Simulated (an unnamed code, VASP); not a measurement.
# La2AgS4: VASP beside the unnamed code

```
La Ag S
1.0
     0.00000    4.82443    4.82443
     4.82443    0.00000    4.82443
     4.82443    4.82443    0.00000
La Ag S
2 1 4
Direct
  0.00000 0.00000 0.00000
  0.75000 0.75000 0.75000
  0.50000 0.50000 0.50000
  0.15214 0.54357 0.15214
  0.15214 0.15214 0.15214
  0.54357 0.15214 0.15214
  0.15214 0.15214 0.54357
```

Alike in both runs: task single point; functional PBE; k mesh 4 × 4 × 4; occupations gaussian, width 0.1 eV; collinear spin.

|  | VASP | unnamed code |
| --- | --- | --- |
| version | VASP 6.6.1 | unnamed code |
| potentials or method | VASP PAW PBE potentials, release 64 (La, Ag, S) | scalar-relativistic, plane waves, PAW |
| plane-wave cutoff (eV) | 520 | 420 |
| valence electrons in the cell | 57 | 65 |

```tsv
	VASP	unnamed code	unnamed code less VASP
gap on the k mesh at the Fermi level (eV)	none	none	-
pressure (GPa)	-0.1	-0.1	+0.08
rms of the force components (eV/Å)	0.026	0.027	+0.0013
net moment per atom (μB)	0.00	0.00	0.000
```

Atom by atom the forces differ by 0.001 eV/Å (rms over components). A gap of «none» marks a metal or a gap that the smearing closes. VASP's potentials hold 57 valence electrons a cell and the unnamed code's 65, so a difference there can come from the potentials and not from the codes. The unnamed code's warnings: seeded moment not kept.

Neither program's run includes spin-orbit coupling.

How long it took:

- unnamed code: 101 s of wall time on 1 thread of an Arm Neoverse N1, started by `dft run input.yaml --threads 1 --pin off --max-ram 2560MiB --backend cpu --events-out ev --progress --plain --runs-dir out`.

Each time is that of a single run on a shared host, so it is rough. A run may also have computed things that aren't shown. The unnamed code was a development build. These times show the scale of the cost.
